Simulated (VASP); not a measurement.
# F (Pm-3m) in VASP: further runs

F is run at these levels: PBE; tasks: single point.

All numbers are computed with VASP 6.6.1; they aren't measurements. Logs are shortened: lines on timing, memory, paths and dates and some standing lists are left out, and cuts for length are marked.

### Step 1. The cell of the first run

It takes space group Pm-3m (No. 221, cubic). The conventional cell has a = 2.209 Å, b = 2.209 Å, c = 2.209 Å, α = 90.00°, β = 90.00°, γ = 90.00°. Within 2.9 Å of F (site symmetry m-3m) lie 6 F at 2.21 Å.

### Step 2. Single point, PBE (volume scaled by 1.02)

INCAR

```
SYSTEM = F
  PREC = Accurate
  ENCUT = 520
  EDIFF = 1E-6
  ISMEAR = -1
  SIGMA = 0.08
  LREAL = .FALSE.
  LASPH = .TRUE.
  NELM = 60
  ALGO = Normal
  ISIF = 2
  LWAVE = .FALSE.
  LCHARG = .FALSE.
  GGA = PE
  NBANDS = 10
```

KPOINTS

```
Automatic mesh
0
G
  15 15 15
  0 0 0
```

POSCAR

```
F
1.0
    2.2086090806      0.0000000000      0.0000000000
    0.0000000000      2.2086090806      0.0000000000
    0.0000000000      0.0000000000      2.2086090806
F
1
Direct
    0.0000000000      0.0000000000      0.0000000000
```

Potentials or basis: VASP PAW PBE potentials, release 64 (F).

On the command line:

```console
cat potpaw_PBE.64/F/POTCAR > POTCAR
mpirun -np 1 vasp_std > vasp.out
```

OUTCAR:

```text
SYSTEM = F
   PREC = Accurate
   ENCUT = 520
   EDIFF = 1E-6
   ISMEAR = -1
   LREAL = .FALSE.
   LASPH = .TRUE.
   NELM = 60
   ISIF = 2
   GGA = PE

 ion  position               nearest neighbor table
   1  0.000  0.000  0.000-

  LATTYP: Found a simple cubic cell.
 ALAT       =     2.2086090806

  Lattice vectors:

 A1 = (   2.2086090806,   0.0000000000,   0.0000000000)
 A2 = (   0.0000000000,   2.2086090806,   0.0000000000)
 A3 = (   0.0000000000,   0.0000000000,   2.2086090806)

Analysis of symmetry for initial positions (statically):
=====================================================================
 Subroutine PRICEL returns:
 Original cell was already a primitive cell.

 Routine SETGRP: Setting up the symmetry group for a
 simple cubic supercell.

 Subroutine GETGRP returns: Found 48 space group operations
 (whereof 48 operations were pure point group operations)
 out of a pool of 48 trial point group operations.

The static configuration has the point symmetry O_h .

Analysis of symmetry for dynamics (positions and initial velocities):
=====================================================================
 Subroutine PRICEL returns:
 Original cell was already a primitive cell.

 Routine SETGRP: Setting up the symmetry group for a
 simple cubic supercell.

 Subroutine GETGRP returns: Found 48 space group operations
 (whereof 48 operations were pure point group operations)
 out of a pool of 48 trial point group operations.

The dynamic configuration has the point symmetry O_h .

 Subroutine INISYM returns: Found 48 space group operations
 (whereof 48 operations are pure point group operations),
 and found     1 'primitive' translations

----------------------------------------------------------------------------------------

                                     Primitive cell

  volume of cell :      10.7735

  direct lattice vectors                    reciprocal lattice vectors
     2.208609081  0.000000000  0.000000000     0.452773652  0.000000000  0.000000000
     0.000000000  2.208609081  0.000000000     0.000000000  0.452773652  0.000000000
     0.000000000  0.000000000  2.208609081     0.000000000  0.000000000  0.452773652

  length of vectors
     2.208609081  2.208609081  2.208609081     0.452773652  0.452773652  0.452773652

  position of ions in fractional coordinates (direct lattice)
     0.000000000  0.000000000  0.000000000

  ion indices of the primitive-cell ions
   primitive index   ion index
[... 71 lines left out ...]
   ENCUT  =  520.0 eV  38.22 Ry    6.18 a.u.   4.11  4.11  4.11*2*pi/ulx,y,z
   NELM   =     60;   NELMIN=  2; NELMDL= -5     # of ELM steps
   EDIFF  = 0.1E-05   stopping-criterion for ELM
   LREAL  =      F    real-space projection
   EDIFFG = 0.1E-04   stopping-criterion for IOM
   NSW    =      0    number of steps for IOM
   IBRION =     -1    ionic relax: 0-MD 1-quasi-New 2-CG
   NFREE  =      0    steps in history (QN), initial steepest desc. (CG)
   ISIF   =      2    stress and relaxation
   ISYM   =      2    0-nonsym 1-usesym 2-fastsym
   POTIM  = 0.5000    time-step for ionic-motion
   TEBEG  =    0.0;   TEEND  =   0.0 temperature during run
   PSTRESS=    0.0 pullay stress
   NELECT =       7.0000    total number of electrons
   NUPDOWN=      -1.0000    fix difference up-down
   EMIN   =  10.00;   EMAX   =-10.00  energy-range for DOS
   EFERMI =   0.00;   METHOD = LEGACY
   ISMEAR =    -1;   SIGMA  =   0.08  broadening in eV -4-tet -1-fermi 0-gaus
   EFERMI_NEDOS =   21; number of points for ismear=-14 and -15
   IALGO  =     38    algorithm
   IMIX   =      4    mixing-type and parameters
     AMIX     =   0.40;   BMIX     =  1.00
     AMIX_MAG =   1.60;   BMIX_MAG =  1.00
  volume/ion in A,a.u.               =      10.77        72.70
  Fermi-wavevector in a.u.,A,eV,Ry     =   1.417932  2.679502 27.354927  2.010530
  Thomas-Fermi vector in A             =   2.539110
   LORBIT       =      0    0 simple, 1 ext, 2 COOP (PROOUT), +10 PAW based schemes
   GGA     = PE    functional components
   LHFCALC =     F    Hartree Fock is set to
   AEXX    =    0.0000 exact exchange contribution
   IVDW    =     0    specifies the selected vdW correction
   LEPSILON=     F    determine dielectric tensor
   LRPA    =     F    only Hartree local field effects (RPA)
 non-spin polarized calculation
  energy-cutoff  :      520.00
  volume of cell :       10.77
 maximum number of plane-waves:       300
   NGX =  9   NGY =  9   NGZ =  9

 number of electron       7.0000009 magnetization

 Free energy of the ion-electron system (eV)
  ---------------------------------------------------
  ext. energy  EPLUGINS =         0.00000000
  ---------------------------------------------------
  free energy    TOTEN  =        -1.05993232 eV

  energy without entropy =       -1.02041759  energy(sigma->0) =       -1.04017496

 E-fermi :  -3.4469     XC(G=0):  -9.7954

 val. band max:       -3.4542391673   @ k =   0.2000   0.2000   0.0667
 cond. band min:      -3.4390910583   @ k =   0.4667   0.3333   0.1333
 fundamental gap:      0.0151481090
 Fermi energy:        -3.4468733162

 k-point     1 :       0.0000    0.0000    0.0000
  band No.  band energies     occupation
      1     -25.6491      2.00000
      2      -3.5460      1.55084
      3      -3.5460      1.55084
      4      -3.5460      1.55084
      5       8.9638      0.00000
      6      24.8485      0.00000
      7      24.8485      0.00000
      8      36.0879      0.00000
      9      36.0879      0.00000
     10      36.0879      0.00000
[... 287 lines left out ...]
 k-point    24 :       0.3333    0.2000    0.0000
  band No.  band energies     occupation
      1     -24.4474      2.00000
      2      -6.6953      2.00000
      3      -4.6652      2.00000
      4      -3.1021      0.02653
      5      13.3204      0.00000
      6      21.3922      0.00000
      7      25.5883      0.00000
      8      31.6127      0.00000
      9      34.9545      0.00000
     10      39.9756      0.00000

 [... further k-points ...]
[... 5 lines left out ...]
  --------------------------------------------------------------------------------------
  -------------------------------------------------------------------------------------
  Total       -0.1265811     -0.1265811     -0.1265811      0.0000000     -0.0000000      0.0000000
  in kB      -18.8244812    -18.8244812    -18.8244812      0.0000000     -0.0000000      0.0000000
  external PRESSURE =     -18.8244812 kB  Pullay stress =       0.0000000 kB

 VOLUME and BASIS-vectors are now :
 -----------------------------------------------------------------------------
  energy-cutoff  :      520.00
  volume of cell :       10.77
      direct lattice vectors                 reciprocal lattice vectors
     2.208609081  0.000000000  0.000000000     0.452773652  0.000000000  0.000000000
     0.000000000  2.208609081  0.000000000     0.000000000  0.452773652  0.000000000
     0.000000000  0.000000000  2.208609081     0.000000000  0.000000000  0.452773652

 POSITION                                       TOTAL-FORCE (eV/Angst)
 -----------------------------------------------------------------------------------
      0.00000      0.00000      0.00000         0.000000      0.000000      0.000000
 -----------------------------------------------------------------------------------
    total drift:                               -0.000000      0.000000      0.000000

  FREE ENERGIE OF THE ION-ELECTRON SYSTEM (eV)
  ---------------------------------------------------
  free  energy   TOTEN  =        -1.0599323208 eV

  energy  without entropy=       -1.0204175922  energy(sigma->0) =       -1.04017496
```

Run time: 5.6 s. Hardware: 1 thread of Intel Xeon 8259CL, shared host; peak memory 0.11 GiB.

Results:

| Item | Value |
| --- | --- |
| Free energy | -1.0599 eV |
| Pressure | -1.9 GPa |

Caveat: an odd number of electrons without spin polarisation forces a metal; a magnetic or distorted state may lie lower.

### Step 3. Single point, PBE (volume scaled by 1.06)

INCAR

```
SYSTEM = F
PREC = Accurate
ENCUT = 520
EDIFF = 1E-6
ISMEAR = -1
SIGMA = 0.08
LREAL = .False.
LASPH = .True.
NELM = 60
ALGO = Normal
ISIF = 2
LWAVE = .False.
LCHARG = .False.
GGA = PE
NBANDS = 10
```

KPOINTS

```
Automatic mesh
0
Gamma
  15 15 15
  0 0 0
```

POSCAR

```
F
1.0
    2.2371104059      0.0000000000      0.0000000000
    0.0000000000      2.2371104059      0.0000000000
    0.0000000000      0.0000000000      2.2371104059
F
1
Direct
    0.0000000000      0.0000000000      0.0000000000
```

Potentials or basis: VASP PAW PBE potentials, release 64 (F).

On the command line:

```console
cat potpaw_PBE.64/F/POTCAR > POTCAR
mpirun -np 1 vasp_std > vasp.out
```

OUTCAR:

```text
SYSTEM = F
   PREC = Accurate
   ENCUT = 520
   EDIFF = 1E-6
   ISMEAR = -1
   LREAL = .False.
   LASPH = .True.
   NELM = 60
   ISIF = 2
   GGA = PE

 ion  position               nearest neighbor table
   1  0.000  0.000  0.000-

  LATTYP: Found a simple cubic cell.
 ALAT       =     2.2371104059

  Lattice vectors:

 A1 = (   2.2371104059,   0.0000000000,   0.0000000000)
 A2 = (   0.0000000000,   2.2371104059,   0.0000000000)
 A3 = (   0.0000000000,   0.0000000000,   2.2371104059)

Analysis of symmetry for initial positions (statically):
=====================================================================
 Subroutine PRICEL returns:
 Original cell was already a primitive cell.

 Routine SETGRP: Setting up the symmetry group for a
 simple cubic supercell.

 Subroutine GETGRP returns: Found 48 space group operations
 (whereof 48 operations were pure point group operations)
 out of a pool of 48 trial point group operations.

The static configuration has the point symmetry O_h .

Analysis of symmetry for dynamics (positions and initial velocities):
=====================================================================
[... 157 lines left out ...]

 val. band max:       -3.8009631610   @ k =   0.2000   0.2000   0.0667
 cond. band min:      -3.7893657971   @ k =   0.4667   0.3333   0.1333
 fundamental gap:      0.0115973638
 Fermi energy:        -3.7956390666

 k-point     1 :       0.0000    0.0000    0.0000
  band No.  band energies     occupation
      1     -25.7558      2.00000
      2      -3.8870      1.51607
      3      -3.8870      1.51607
      4      -3.8870      1.51607
      5       8.4130      0.00000
      6      24.2236      0.00000
      7      24.2236      0.00000
      8      35.0093      0.00000
      9      35.0093      0.00000
     10      35.0093      0.00000
[... 287 lines left out ...]
 k-point    24 :       0.3333    0.2000    0.0000
  band No.  band energies     occupation
      1     -24.6481      2.00000
      2      -6.8555      2.00000
      3      -4.9427      2.00000
      4      -3.4702      0.03366
      5      12.7313      0.00000
      6      20.6522      0.00000
      7      24.8394      0.00000
      8      30.7665      0.00000
      9      34.0325      0.00000
     10      38.8478      0.00000

 [... further k-points ...]
[... 5 lines left out ...]
  --------------------------------------------------------------------------------------
  -------------------------------------------------------------------------------------
  Total       -0.2587457     -0.2587457     -0.2587457     -0.0000000     -0.0000000      0.0000000
  in kB      -37.0272565    -37.0272565    -37.0272565     -0.0000000     -0.0000000      0.0000000
  external PRESSURE =     -37.0272565 kB  Pullay stress =       0.0000000 kB

 VOLUME and BASIS-vectors are now :
 -----------------------------------------------------------------------------
  energy-cutoff  :      520.00
  volume of cell :       11.20
      direct lattice vectors                 reciprocal lattice vectors
     2.237110406  0.000000000  0.000000000     0.447005207  0.000000000  0.000000000
     0.000000000  2.237110406  0.000000000     0.000000000  0.447005207  0.000000000
     0.000000000  0.000000000  2.237110406     0.000000000  0.000000000  0.447005207

 POSITION                                       TOTAL-FORCE (eV/Angst)
 -----------------------------------------------------------------------------------
      0.00000      0.00000      0.00000         0.000000      0.000000      0.000000
 -----------------------------------------------------------------------------------
    total drift:                               -0.000000      0.000000      0.000000

  FREE ENERGIE OF THE ION-ELECTRON SYSTEM (eV)
  ---------------------------------------------------
  free  energy   TOTEN  =        -1.0542301281 eV

  energy  without entropy=       -1.0125301084  energy(sigma->0) =       -1.03338012
```

Run time: 9.1 s. Hardware: 1 thread of Intel Xeon 8259CL, shared host; peak memory 0.12 GiB.

Results:

```yaml
Free_energy: -1.0542 eV
Pressure: -3.7 GPa
```

Levels at points of the mesh, in eV from the Fermi level:
```tsv
k point	band 2	band 3	band 4	band 5	band 6	band 7
(0.00, 0.00, 0.00)	-0.09	-0.09	-0.09	12.21	28.02	28.02
```

Caveat: an odd number of electrons without spin polarisation forces a metal; a magnetic or distorted state may lie lower.
